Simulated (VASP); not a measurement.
Wanted: the native input for a VASP 6.6.1 run.

```yaml
Task: single point
Functional: PBE
Potentials_or_basis: VASP PAW PBE potentials, release 64 (Cs_sv)
Cutoff: 520 eV
k_mesh: 5 × 5 × 7
Occupations: fermi-dirac, width 0.08 eV
Spin: no spin polarisation
Dipole_correction: no
Further_INCAR_settings: ALGO = Normal; EDIFF = 1e-07; NBANDS = 20
```

The structure of Cs lies in POSCAR:

```
Cs
1.0
    7.0586359333      0.0000000000      0.0000000000
   -3.5293179666      6.1129580343      0.0000000000
    0.0000000000      0.0000000000      4.2038595878
Cs
3
Direct
    0.0000000000      0.0000000000      0.0000000000
    0.3333333333      0.6666666667      0.5000000000
    0.6666666667      0.3333333333      0.5000000000
```

This isn't the form of Cs at room conditions, which is bcc.

The input as run:

INCAR

```
SYSTEM = Cs
ALGO = Normal
EDIFF = 1E-7
ENCUT = 520
GGA = PE
ISIF = 2
ISMEAR = -1
LASPH = .TRUE.
LCHARG = .TRUE.
LELF = .TRUE.
LREAL = .FALSE.
LVHAR = .TRUE.
LWAVE = .FALSE.
NBANDS = 20
NELM = 80
PREC = Accurate
SIGMA = 0.08
```

KPOINTS

```
k-points
0
G
  5 5 7
  0 0 0
```

Potentials or basis: VASP PAW PBE potentials, release 64 (Cs_sv).

Launch:

```bash
$ cat potpaw_PBE.64/Cs_sv/POTCAR > POTCAR
$ mpirun -np 1 vasp_std > vasp.out
```

Results of the run:

```
Pressure               : 3.3 GPa
Band gap on the k mesh : zero (an odd number of electrons rules out a gap without spin polarisation)
```

Caveat: the cell stands under pressure; spin-orbit coupling is left out, which moves the levels of the heavy elements.

Run time: 36 s on 1 thread of Intel(R) Xeon(R) 6975P-C (Granite Rapids), with other jobs on the host, peak memory 0.3 GiB.
